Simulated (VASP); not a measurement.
# MgO (Fm-3m) in VASP: elastic constants with PBE

Aim: the elastic constants of MgO with PBE.

All numbers are computed with VASP 6.6.1; they aren't measurements. Logs are shortened: lines on timing, memory, paths and dates and some standing lists are left out, and cuts for length are marked.

## Step 1: The cell of the first run

The structure is cubic, space group Fm-3m (No. 225). Conventional cell: a = 4.254 Å, b = 4.254 Å, c = 4.254 Å, α = 90.00°, β = 90.00°, γ = 90.00°. Mg (site symmetry m-3m) has 6 O at 2.13 Å within 2.8 Å. Within 2.8 Å of O (site symmetry m-3m) lie 6 Mg at 2.13 Å.

## Step 2: Elastic constants, PBE

Input file INCAR:

```
SYSTEM = MgO
PREC = Accurate
ENCUT = 600
EDIFF = 1E-8
ISMEAR = 0
SIGMA = 0.01
LREAL = .FALSE.
LASPH = .TRUE.
NELM = 100
ALGO = Normal
ISIF = 3
LWAVE = .FALSE.
LCHARG = .TRUE.
GGA = PE
IBRION = 6
NFREE = 2
POTIM = 0.015
NSW = 1
```

Input file KPOINTS:

```
Automatic mesh
0
G
  11 11 11
  0 0 0
```

Input file POSCAR:

```
MgO
1.0
    0.0000000000      2.1268516004      2.1268516004
    2.1268516004      0.0000000000      2.1268516004
    2.1268516004      2.1268516004      0.0000000000
Mg O
1 1
Direct
    0.0000000000      0.0000000000      0.0000000000
    0.5000000000      0.5000000000      0.5000000000
```

Potentials or basis: VASP PAW PBE potentials, release 64 (Mg, O).

Launch:

```bash
$ cat potpaw_PBE.64/Mg/POTCAR potpaw_PBE.64/O/POTCAR > POTCAR
$ mpirun -np 1 vasp_std > vasp.out
```

OUTCAR:

```text
SYSTEM = MgO
   PREC = Accurate
   ENCUT = 600
   EDIFF = 1E-8
   ISMEAR = 0
   LREAL = .FALSE.
   LASPH = .TRUE.
   NELM = 100
   ISIF = 3
   GGA = PE
   IBRION = 6
   NFREE = 2
   POTIM = 0.015
   NSW = 1

 ion  position               nearest neighbor table
   1  0.000  0.000  0.000-   2 2.13   2 2.13   2 2.13   2 2.13   2 2.13   2 2.13
   2  0.500  0.500  0.500-   1 2.13   1 2.13   1 2.13   1 2.13   1 2.13   1 2.13

  LATTYP: Found a face centered cubic cell.
 ALAT       =     4.2537032008

  Lattice vectors:

 A1 = (   0.0000000000,   2.1268516004,   2.1268516004)
 A2 = (   2.1268516004,   0.0000000000,   2.1268516004)
 A3 = (   2.1268516004,   2.1268516004,   0.0000000000)

Analysis of symmetry for initial positions (statically):
=====================================================================
 Subroutine PRICEL returns:
 Original cell was already a primitive cell.

 Routine SETGRP: Setting up the symmetry group for a
 face centered cubic supercell.

 Subroutine GETGRP returns: Found 48 space group operations
 (whereof 48 operations were pure point group operations)
 out of a pool of 48 trial point group operations.

The static configuration has the point symmetry O_h .

Analysis of symmetry for dynamics (positions and initial velocities):
=====================================================================
 Subroutine PRICEL returns:
 Original cell was already a primitive cell.

 Routine SETGRP: Setting up the symmetry group for a
 face centered cubic supercell.

 Subroutine GETGRP returns: Found 48 space group operations
 (whereof 48 operations were pure point group operations)
 out of a pool of 48 trial point group operations.

The dynamic configuration has the point symmetry O_h .

 Subroutine INISYM returns: Found 48 space group operations
 (whereof 48 operations are pure point group operations),
[... 345 lines left out ...]
  band No.  band energies     occupation
      1     -14.1473      2.00000
      2       2.9662      2.00000
      3       2.9665      2.00000
      4       2.9665      2.00000
      5       7.4125      0.00000
      6      18.6019      0.00000
      7      18.6024      0.00000
      8      18.6024      0.00000
[... 243 lines left out ...]
 k-point    24 :      -0.1818    0.1818    0.0000
  band No.  band energies     occupation
      1     -13.4067      2.00000
      2       0.1714      2.00000
      3       1.8941      2.00000
      4       2.6154      2.00000
      5      10.7174      0.00000
      6      14.8621      0.00000
      7      18.1160      0.00000
      8      20.6003      0.00000

 [... further k-points ...]
[... 5 lines left out ...]
  --------------------------------------------------------------------------------------
  -------------------------------------------------------------------------------------
  Total       -0.1069136     -0.1156719     -0.1156719     -0.0000000     -0.0000000      0.0000000
  in kB       -8.9022918     -9.6315695     -9.6315695     -0.0000000     -0.0000000      0.0000000
  external PRESSURE =      -9.3884770 kB  Pullay stress =       0.0000000 kB
[... 17 lines left out ...]
  FREE ENERGIE OF THE ION-ELECTRON SYSTEM (eV)
  ---------------------------------------------------
  free  energy   TOTEN  =       -11.9143127184 eV

  energy  without entropy=      -11.9143127184  energy(sigma->0) =      -11.91431272

 INTERNAL STRAIN TENSORS FROM STRAINED CELLS
 ============================================

 INTERNAL STRAIN TENSOR FOR ION    1 for displacements in x,y,z  (eV/Angst):
          X           Y           Z          XY          YZ          ZX
  --------------------------------------------------------------------------------
  x     0.00000     0.00000    -0.00000    -0.00000    -0.00000    -0.00000
  y     0.00000    -0.00000     0.00000     0.00000     0.00000     0.00000
  z    -0.00000    -0.00000    -0.00000     0.00000     0.00000     0.00000

 INTERNAL STRAIN TENSORS FROM DISPLACED ATOMS
 ============================================

 INTERNAL STRAIN TENSOR FOR ION    1 for displacements in x,y,z  (eV/Angst):
          X           Y           Z          XY          YZ          ZX
  --------------------------------------------------------------------------------
  x     0.00000     0.00000     0.00000     0.00000     0.00000     0.00000
  y     0.00000     0.00000     0.00000     0.00000     0.00000     0.00000
  z     0.00000     0.00000     0.00000     0.00000     0.00000     0.00000

 INTERNAL STRAIN TENSOR FOR ION    2 for displacements in x,y,z  (eV/Angst):
          X           Y           Z          XY          YZ          ZX
  --------------------------------------------------------------------------------
  x     0.00000     0.00000     0.00000     0.00000     0.00000     0.00000
  y     0.00000     0.00000     0.00000     0.00000     0.00000     0.00000
  z     0.00000     0.00000     0.00000     0.00000     0.00000     0.00000

 Eigenvectors and eigenvalues of the dynamical matrix
 ----------------------------------------------------

   1 f  =   11.022489 THz    69.256338 2PiTHz  367.670644 cm-1    45.585330 meV
             X         Y         Z           dx          dy          dz
      0.000000  0.000000  0.000000     0.000000    0.000000   -0.630014
      2.126852  2.126852  2.126852     0.000000    0.000000    0.776583
[... 21 lines left out ...]
   6 f/i=    0.000619 THz     0.003889 2PiTHz    0.020645 cm-1     0.002560 meV
             X         Y         Z           dx          dy          dz
      0.000000  0.000000  0.000000     0.402864    0.485784   -0.452544
      2.126852  2.126852  2.126852     0.326829    0.394099   -0.367133

--------------------------------------------------------------------------------------------------------

 ELASTIC MODULI CONTR FROM IONIC RELAXATION (kBar)
 Direction    XX          YY          ZZ          XY          YZ          ZX
 --------------------------------------------------------------------------------
 XX           0.0000      0.0000      0.0000      0.0000      0.0000      0.0000
 YY           0.0000      0.0000      0.0000      0.0000      0.0000      0.0000
 ZZ           0.0000      0.0000      0.0000      0.0000      0.0000      0.0000
 XY           0.0000      0.0000      0.0000      0.0000      0.0000      0.0000
 YZ           0.0000      0.0000      0.0000      0.0000      0.0000      0.0000
 ZX           0.0000      0.0000      0.0000      0.0000      0.0000      0.0000
 --------------------------------------------------------------------------------

 TOTAL ELASTIC MODULI (kBar)
 Direction    XX          YY          ZZ          XY          YZ          ZX
 --------------------------------------------------------------------------------
 XX        2675.2613    895.8953    895.8953      0.0000     -0.0000     -0.0000
 YY         895.8953   2675.2613    895.8953     -0.0000      0.0000      0.0000
 ZZ         895.8953    895.8953   2675.2613     -0.0000      0.0000      0.0000
 XY           0.0000     -0.0000     -0.0000   1421.9438      0.0000     -0.0000
 YZ          -0.0000      0.0000      0.0000      0.0000   1421.9438     -0.0000
 ZX          -0.0000      0.0000      0.0000     -0.0000     -0.0000   1421.9438
 --------------------------------------------------------------------------------
```

OSZICAR:

```text
N       E                     dE             d eps       ncg     rms          rms(c)
DAV:   1     0.163264279415E+02    0.16326E+02   -0.51209E+03  1032   0.987E+02
DAV:   2    -0.129933983065E+02   -0.29320E+02   -0.27680E+02  1064   0.149E+02
DAV:   3    -0.134689829209E+02   -0.47558E+00   -0.47558E+00  1144   0.217E+01
[... 178 lines left out ...]
DAV:   4    -0.119143128824E+02    0.13519E-05   -0.24152E-04  2312   0.164E-01    0.221E-02
DAV:   5    -0.119143127555E+02    0.12699E-06   -0.14232E-05  2256   0.422E-02    0.135E-02
DAV:   6    -0.119143127070E+02    0.48435E-07   -0.34101E-06  2424   0.233E-02    0.121E-03
DAV:   7    -0.119143127123E+02   -0.52526E-08   -0.34978E-07  2384   0.658E-03    0.919E-04
DAV:   8    -0.119143127184E+02   -0.60953E-08   -0.20348E-08  2152   0.156E-03
  17 F= -.11914313E+02 E0= -.11914313E+02  d E =-.141729E-19
```

Run time: 7.2 min. Hardware: 1 thread of Intel Xeon 8259CL, shared host; peak memory 0.27 GiB.

What came out:

```yaml
Elastic_constants_C11_C12_C44: 267, 89, 142 GPa
Voigt_bulk_modulus: 148 GPa
Highest_phonon_frequency_at_Γ_LO-TO_splitting_left_out: 368 cm⁻¹
```

Phonon frequencies in cm⁻¹ (negative: imaginary):
| q point | frequencies |
| --- | --- |
| (0.000, 0.000, 0.000) | 0 0 0 368 368 368 |

Elastic tensor in Voigt notation (GPa, in the Cartesian axes of the cell as first typed):
```
267  89  89   0   0   0
 89 267  89   0   0   0
 89  89 267   0   0   0
  0   0   0 142   0   0
  0   0   0   0 142   0
  0   0   0   0   0 142
```

Clamped-ion elastic tensor (GPa):
```
267  89  89   0   0   0
 89 267  89   0   0   0
 89  89 267   0   0   0
  0   0   0 142   0   0
  0   0   0   0 142   0
  0   0   0   0   0 142
```

Note on the elastic constants: the cell is under a tension of 0.96 GPa (a pressure of −0.96 GPa), the mean of the first three numbers on OUTCAR's first "in kB" line. That line isn't among those quoted here. By convention, VASP's IBRION = 6 tables give the curvature of the energy in logarithmic strain, while the moduli and stability follow from the slopes of stress against strain. In a stressed cell the two differ by the pressure in the nine constants of the upper-left block (C11, C12, …, C33). So 0.96 GPa was taken from those nine, and the others, such as C44, are unchanged. That makes C11 267 GPa in place of 268, and the Voigt bulk modulus 148 GPa in place of 149. The table in the OUTCAR excerpt is as VASP printed it.
